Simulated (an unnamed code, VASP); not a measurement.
MnPt2: VASP beside the unnamed code

```
Pt Mn
1.0
     2.91447    0.00000    0.00000
    -1.45723    2.52400    0.00000
     0.00000    0.00000    6.66062
Pt Mn
2 1
Cartesian
  1.4572 0.8413 2.1061
  0.0000 1.6827 4.5545
  0.0000 0.0000 0.0000
```

Alike in both runs: task single point; functional r2SCAN; k mesh 11 × 11 × 4; occupations fermi-dirac, width 0.05 eV; collinear spin.

```csv
,VASP,unnamed code
version,VASP 6.6.1,unnamed code
potentials or method,"VASP PAW PBE potentials, release 64 (Pt, Mn_pv)",unnamed-code PAW
plane-wave cutoff (eV),520,500
valence electrons in the cell,33,51
```

|  | VASP | unnamed code | unnamed code less VASP |
| --- | --- | --- | --- |
| gap on the k mesh at the Fermi level (eV) | none | none | - |
| pressure (GPa) | -11.6 | -11.9 | -0.28 |
| traceless stress, the component that is largest in VASP (GPa) | 0.49 | 0.36 | -0.132 |
| rms of the force components (eV/Å) | 0.044 | 0.047 | +0.0028 |
| net moment per atom (μB) | 1.61 | 1.61 | 0.000 |
| size of the moment on the site where the two differ most (μB) | 0.28 | 0.31 | +0.027 |

VASP's potentials were made for PBE, not for r2SCAN. Site moments also hang on the region over which each program counts them. Atom by atom the forces differ by 0.003 eV/Å (rms over components). A gap of «none» marks a metal or a gap that the smearing closes. The functional is the same, so the differences come from potentials, cutoffs and numerics. VASP's potentials hold 33 valence electrons a cell and the unnamed code's 51, so a difference there can come from the potentials and not from the codes.

Spin-orbit coupling is off throughout. Noted on the unnamed code's run: the magnetic or orbital state may not be the lowest.

Cost of the runs:

|  | VASP | unnamed code |
| --- | --- | --- |
| wall time | not given | 31 s |
| run on | 1 core | 1 thread |
| processor | AMD EPYC 7571 | Intel Xeon at 2.3 GHz |
| launch command | `mpirun -np 1 vasp_std > vasp.out` | `dft run input.yaml --threads 1 --pin off --max-ram 3584MiB --backend cpu --events-out ev --progress --plain --runs-dir out` |

Each time is that of a single run on a host shared with other jobs, which can slow it. A run may also have computed things that aren't shown. The unnamed code was a development build.
